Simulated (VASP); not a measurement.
Input of a VASP 6.6.1 run:

The input INCAR:

```
ALGO = Normal
EDIFF = 1E-6
ENCUT = 520
GGA = PE
ISIF = 2
ISMEAR = 0
LASPH = True
LCHARG = False
LREAL = False
LWAVE = False
NBANDS = 16
NELM = 80
PREC = Accurate
SIGMA = 0.15
```

File KPOINTS:

```
k-points
0
Gamma
  16 16 16
```

Contents of POSCAR:

```
GaSb
1.0
   -2.5723000000      2.5723000000      1.4546500000
    2.5723000000     -2.5723000000      1.4546500000
    2.5723000000      2.5723000000     -1.4546500000
Ga Sb
1 1
Direct
    0.2500000000      0.7500000000      0.5000000000
    0.0000000000      0.0000000000      0.0000000000
```

Potentials or basis: VASP PAW PBE potentials, release 64 (Ga_d, Sb).

Run with:

```sh
$ cat potpaw_PBE.64/Ga_d/POTCAR potpaw_PBE.64/Sb/POTCAR > POTCAR
$ mpirun -np 1 vasp_std > vasp.out
```

(1) Estimate the band gap on the k mesh.

(2) Estimate the pressure.

## Answers

(1) zero (bands 9 and 10 overlap by 6.07 eV).

(2) 20.3 GPa.

Caveat: the cell stands under pressure; spin-orbit coupling is left out, which moves the levels of the heavy elements.

Run time: the PBE single point behind this (2 atoms in its input) needed 94 s of wall time on one MPI rank of AMD EPYC 9R45 (Zen 5). The host was shared, so the time is rough.
